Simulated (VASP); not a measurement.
# P (Pbcm) in VASP: single point with PBEsol

Aim: the single point of P with PBEsol.

Program: VASP 6.6.1. These are calculated values, not measurements. Logs are shortened: lines on timing, memory, paths and dates and some standing lists are left out, and cuts for length are marked.

## Step 1: The cell of the first run

The structure is orthorhombic, space group Pbcm (No. 57). Conventional cell: a = 9.991 Å, b = 4.197 Å, c = 3.317 Å, α = 90.00°, β = 90.00°, γ = 90.00°. Within 2.9 Å of P (site symmetry m) lie 3 P at 2.23 to 2.25 Å. P (site symmetry m) has 3 P at 2.23 to 2.25 Å within 2.9 Å.

## Step 2: Single point, PBEsol (the distance across one plane changed)

Contents of INCAR:

```
SYSTEM = P
PREC = Accurate
ENCUT = 520
EDIFF = 1E-6
ISMEAR = 0
SIGMA = 0.15
LREAL = .False.
LASPH = .True.
NELM = 100
ALGO = Normal
ISIF = 2
LWAVE = .False.
LCHARG = .False.
GGA = PS
NBANDS = 30
```

Contents of KPOINTS:

```
Automatic mesh
0
Gamma
  14 11 5
  0 0 0
```

Contents of POSCAR:

```
P
1.0
   -3.3174145446      0.0000000000      0.0000000000
    0.0000000000      0.0000000000     -4.1971724467
    0.0000000000     -9.9907124513      0.0000000000
P
8
Direct
    0.0000000000      0.0728740689      0.8809648352
    0.5000000000      0.0728740689      0.3659508909
    1.0000000000      0.4271259311      0.3659508909
    0.5000000000      0.4271259311      0.8809648352
    0.0000000000      0.9271259311      0.6640769976
    0.5000000000      0.9271259311      0.1490630533
    1.0000000000      0.5728740689      0.1490630533
    0.5000000000      0.5728740689      0.6640769976
```

Potentials or basis: VASP PAW PBE potentials, release 64 (P).

Started as:

```sh
$ cat potpaw_PBE.64/P/POTCAR > POTCAR
$ mpirun -np 1 vasp_std > vasp.out
```

OUTCAR:

```text
SYSTEM = P
   PREC = Accurate
   ENCUT = 520
   EDIFF = 1E-6
   ISMEAR = 0
   LREAL = .False.
   LASPH = .True.
   NELM = 100
   ISIF = 2
   GGA = PS

 ion  position               nearest neighbor table
   1  0.000  0.073  0.881-   4 2.23   4 2.23   5 2.25
   2  0.500  0.073  0.366-   3 2.23   3 2.23   6 2.25
   3  0.000  0.427  0.366-   2 2.23   2 2.23   7 2.25
   4  0.500  0.427  0.881-   1 2.23   1 2.23   8 2.25
   5  0.000  0.927  0.664-   8 2.23   8 2.23   1 2.25
   6  0.500  0.927  0.149-   7 2.23   7 2.23   2 2.25
   7  0.000  0.573  0.149-   6 2.23   6 2.23   3 2.25
   8  0.500  0.573  0.664-   5 2.23   5 2.23   4 2.25

  LATTYP: Found a simple orthorhombic cell.
 ALAT       =     3.3174145446
 B/A-ratio  =     1.2651938400
 C/A-ratio  =     3.0115960236

  Lattice vectors:

 A1 = (  -3.3174145446,   0.0000000000,   0.0000000000)
 A2 = (   0.0000000000,   0.0000000000,  -4.1971724467)
 A3 = (   0.0000000000,  -9.9907124513,   0.0000000000)

Analysis of symmetry for initial positions (statically):
=====================================================================
 Subroutine PRICEL returns:
 Original cell was already a primitive cell.

 Routine SETGRP: Setting up the symmetry group for a
 simple orthorhombic supercell.

 Subroutine GETGRP returns: Found  8 space group operations
 (whereof  2 operations were pure point group operations)
 out of a pool of  8 trial point group operations.

The static configuration has the point symmetry C_1h.
 The point group associated with its full space group is D_2h.

Analysis of symmetry for dynamics (positions and initial velocities):
=====================================================================
 Subroutine PRICEL returns:
 Original cell was already a primitive cell.

 Routine SETGRP: Setting up the symmetry group for a
 simple orthorhombic supercell.

 Subroutine GETGRP returns: Found  8 space group operations
 (whereof  2 operations were pure point group operations)
 out of a pool of  8 trial point group operations.

The dynamic configuration has the point symmetry C_1h.
 The point group associated with its full space group is D_2h.

 Subroutine INISYM returns: Found  8 space group operations
 (whereof  2 operations are pure point group operations),
 and found     1 'primitive' translations

----------------------------------------------------------------------------------------

                                     Primitive cell

  volume of cell :     139.1083

  direct lattice vectors                    reciprocal lattice vectors
    -3.317414545  0.000000000  0.000000000    -0.301439566  0.000000000  0.000000000
     0.000000000  0.000000000 -4.197172447     0.000000000  0.000000000 -0.238255638
     0.000000000 -9.990712451  0.000000000     0.000000000 -0.100092962  0.000000000

  length of vectors
     3.317414545  4.197172447  9.990712451     0.301439566  0.238255638  0.100092962

  position of ions in fractional coordinates (direct lattice)
     0.000000000  0.072874069  0.880964835
     0.500000000  0.072874069  0.365950891
     0.000000000  0.427125931  0.365950891
     0.500000000  0.427125931  0.880964835
     0.000000000  0.927125931  0.664076998
     0.500000000  0.927125931  0.149063053
     0.000000000  0.572874069  0.149063053
     0.500000000  0.572874069  0.664076998

  ion indices of the primitive-cell ions
   primitive index   ion index
                 1           1
                 2           2
                 3           3
                 4           4
                 5           5
                 6           6
                 7           7
                 8           8

----------------------------------------------------------------------------------------

 KPOINTS: Automatic mesh

Automatic generation of k-mesh.
 Grid dimensions read from file:
 generate k-points for:   14   11    5

 Generating k-lattice:

  Cartesian coordinates                     Fractional coordinates (reciprocal lattice)
    -0.021531398  0.000000000  0.000000000     0.071428571  0.000000000  0.000000000
     0.000000000  0.000000000 -0.021659603     0.000000000  0.090909091  0.000000000
     0.000000000 -0.020018592  0.000000000     0.000000000  0.000000000  0.200000000

  Length of vectors
     0.021531398  0.021659603  0.020018592

  Shift w.r.t. Gamma in fractional coordinates (k-lattice)
     0.000000000  0.000000000  0.000000000

 Subroutine IBZKPT returns following result:
 ===========================================

 Found    144 irreducible k-points:

 Following reciprocal coordinates:
            Coordinates               Weight
  0.000000  0.000000  0.000000      1.000000
  0.071429  0.000000  0.000000      2.000000
  0.142857  0.000000  0.000000      2.000000
  0.214286  0.000000  0.000000      2.000000
  0.285714  0.000000  0.000000      2.000000
  0.357143  0.000000  0.000000      2.000000
[... 16 lines left out ...]
  0.428571  0.181818  0.000000      4.000000
  0.500000  0.181818  0.000000      2.000000
 [... further k-points ...]
   k-points           NKPTS =    144   k-points in BZ     NKDIM =    144   number of bands    NBANDS=     30
   number of dos      NEDOS =    301   number of ions     NIONS =      8
   total plane-waves  NPLWV =  71680
   dimension x,y,z NGX =    28 NGY =   32 NGZ =   80
   dimension x,y,z NGXF=    56 NGYF=   64 NGZF=  160
   ions per type =               8
   NGX,Y,Z   is equivalent  to a cutoff of  14.03, 12.67, 13.31 a.u.
   NGXF,Y,Z  is equivalent  to a cutoff of  28.06, 25.35, 26.62 a.u.
 SYSTEM =  P
   PREC   = accura    normal or accurate (medium, high low for compatibility)
   ISTART =      0    job   : 0-new  1-cont  2-samecut
   ICHARG =      2    charge: 1-file 2-atom 10-const
   ISPIN  =      1    spin polarized calculation?
   LNONCOLLINEAR =      F non collinear calculations
   LSORBIT =      F    spin-orbit coupling
   LASPH  =      T    aspherical Exc in radial PAW
   ENCUT  =  520.0 eV  38.22 Ry    6.18 a.u.   6.17  7.80 18.58*2*pi/ulx,y,z
   NELM   =    100;   NELMIN=  2; NELMDL= -5     # of ELM steps
   EDIFF  = 0.1E-05   stopping-criterion for ELM
   LREAL  =      F    real-space projection
   EDIFFG = 0.1E-04   stopping-criterion for IOM
   NSW    =      0    number of steps for IOM
   IBRION =     -1    ionic relax: 0-MD 1-quasi-New 2-CG
   NFREE  =      0    steps in history (QN), initial steepest desc. (CG)
   ISIF   =      2    stress and relaxation
   ISYM   =      2    0-nonsym 1-usesym 2-fastsym
   POTIM  = 0.5000    time-step for ionic-motion
   TEBEG  =    0.0;   TEEND  =   0.0 temperature during run
   PSTRESS=    0.0 pullay stress
   NELECT =      40.0000    total number of electrons
   NUPDOWN=      -1.0000    fix difference up-down
   EMIN   =  10.00;   EMAX   =-10.00  energy-range for DOS
   EFERMI =   0.00;   METHOD = LEGACY
   ISMEAR =     0;   SIGMA  =   0.15  broadening in eV -4-tet -1-fermi 0-gaus
   EFERMI_NEDOS =   21; number of points for ismear=-14 and -15
   IALGO  =     38    algorithm
   IMIX   =      4    mixing-type and parameters
     AMIX     =   0.40;   BMIX     =  1.00
     AMIX_MAG =   1.60;   BMIX_MAG =  1.00
  volume/ion in A,a.u.               =      17.39       117.34
  Fermi-wavevector in a.u.,A,eV,Ry     =   1.080547  2.041939 15.885927  1.167583
  Thomas-Fermi vector in A             =   2.216541
   LORBIT       =      0    0 simple, 1 ext, 2 COOP (PROOUT), +10 PAW based schemes
   GGA     = PS    functional components
   LHFCALC =     F    Hartree Fock is set to
   AEXX    =    0.0000 exact exchange contribution
   IVDW    =     0    specifies the selected vdW correction
   LEPSILON=     F    determine dielectric tensor
   LRPA    =     F    only Hartree local field effects (RPA)
 non-spin polarized calculation
 Gauss-broadening in eV      SIGMA  =   0.15
  energy-cutoff  :      520.00
  volume of cell :      139.11
 maximum number of plane-waves:      3772
 NGX is ok and might be reduce to    28

 number of electron      39.9999995 magnetization

 Free energy of the ion-electron system (eV)
  ---------------------------------------------------
  ext. energy  EPLUGINS =         0.00000000
  ---------------------------------------------------
  free energy    TOTEN  =       -46.03572661 eV

  energy without entropy =      -46.02942960  energy(sigma->0) =      -46.03257810

 E-fermi :   7.5187     XC(G=0): -10.4730

 val. band max:        7.5097778022   @ k =   0.4286   0.0000   0.4000
 cond. band min:       7.5216797659   @ k =   0.0714   0.0909   0.2000
 fundamental gap:      0.0119019638
 Fermi energy:         7.5187173758

 k-point     1 :       0.0000    0.0000    0.0000
  band No.  band energies     occupation
      1      -8.5278      2.00000
      2      -8.0705      2.00000
      3      -6.1342      2.00000
      4      -5.0492      2.00000
      5      -1.6902      2.00000
      6      -1.4491      2.00000
[... 22 lines left out ...]
     29      12.8285      0.00000
     30      13.1988      0.00000

 k-point     2 :       0.0714    0.0000    0.0000
  band No.  band energies     occupation
      1      -8.4663      2.00000
      2      -8.0099      2.00000
      3      -6.0707      2.00000
      4      -4.9868      2.00000
      5      -1.7363      2.00000
      6      -1.5277      2.00000
[... 22 lines left out ...]
     29      12.4263      0.00000
     30      12.7921      0.00000

 k-point     3 :       0.1429    0.0000    0.0000
  band No.  band energies     occupation
      1      -8.2821      2.00000
      2      -7.8288      2.00000
      3      -5.8806      2.00000
      4      -4.7999      2.00000
      5      -1.9086      2.00000
      6      -1.8006      2.00000
[... 682 lines left out ...]
     29      10.9477      0.00000
     30      11.0306      0.00000

 k-point    24 :       0.5000    0.1818    0.0000
  band No.  band energies     occupation
      1      -5.4657      2.00000
      2      -5.4657      2.00000
      3      -5.1148      2.00000
      4      -5.1148      2.00000
      5      -3.0039      2.00000
      6      -3.0039      2.00000
[... 22 lines left out ...]
     29      10.7355      0.00000
     30      10.7355      0.00000

 [... further k-points ...]

------------------------ aborting loop because EDIFF is reached ----------------------------------------

  FORCE on cell =-STRESS in cart. coord.  units (eV):
  Direction    XX          YY          ZZ          XY          YZ          ZX
  --------------------------------------------------------------------------------------
  -------------------------------------------------------------------------------------
  Total        0.2661352      1.5255607      0.0385665      0.0000000     -0.0000000      0.0000000
  in kB        3.0652072     17.5706194      0.4441885      0.0000000     -0.0000000      0.0000000
  external PRESSURE =       7.0266717 kB  Pullay stress =       0.0000000 kB

 VOLUME and BASIS-vectors are now :
 -----------------------------------------------------------------------------
  energy-cutoff  :      520.00
  volume of cell :      139.11
      direct lattice vectors                 reciprocal lattice vectors
    -3.317414545  0.000000000  0.000000000    -0.301439566  0.000000000  0.000000000
     0.000000000  0.000000000 -4.197172447     0.000000000  0.000000000 -0.238255638
     0.000000000 -9.990712451  0.000000000     0.000000000 -0.100092962  0.000000000

 POSITION                                       TOTAL-FORCE (eV/Angst)
 -----------------------------------------------------------------------------------
      0.00000     -8.80147     -0.30587        -0.000000      0.220391      0.018144
     -1.65871     -3.65611     -0.30587         0.000000     -0.006207     -0.007915
      0.00000     -3.65611     -1.79272         0.000000     -0.006207      0.007915
     -1.65871     -8.80147     -1.79272         0.000000      0.220391     -0.018144
      0.00000     -6.63460     -3.89131         0.000000      0.006207      0.007915
     -1.65871     -1.48925     -3.89131         0.000000     -0.220391     -0.018144
      0.00000     -1.48925     -2.40445        -0.000000     -0.220391      0.018144
     -1.65871     -6.63460     -2.40445         0.000000      0.006207     -0.007915
 -----------------------------------------------------------------------------------
    total drift:                                0.000000     -0.000002     -0.000000

  FREE ENERGIE OF THE ION-ELECTRON SYSTEM (eV)
  ---------------------------------------------------
  free  energy   TOTEN  =       -46.0357266081 eV

  energy  without entropy=      -46.0294295951  energy(sigma->0) =      -46.03257810
```

Run time: 6.6 min. Hardware: 1 thread of Intel Xeon Platinum 8559C (Emerald Rapids), shared host; peak memory 0.51 GiB.

Results:

```
Free energy            : -46.0357 eV
Pressure               : 0.7 GPa
Largest force          : 0.221 eV/Å
Band gap on the k mesh : zero (bands 20 and 21 overlap by 0.59 eV)
```

Forces in eV/Å, atoms in the order of the input:
```
P    0.000  0.220  0.018
P    0.000 -0.006 -0.008
P    0.000 -0.006  0.008
P    0.000  0.220 -0.018
P    0.000  0.006  0.008
P    0.000 -0.220 -0.018
P    0.000 -0.220  0.018
P    0.000  0.006 -0.008
```

Stress tensor (GPa, compression positive):
```
0.31 0.00 0.00
0.00 1.76 0.00
0.00 0.00 0.04
```

Caveat: the cell differs from its parent crystal (the distance across one plane changed); the PAW data sets were made with another functional, which shifts forces and pressure a little; this functional lacks dispersion, which binds layers or chains, so the pressure and a relaxed spacing across them are unreliable.
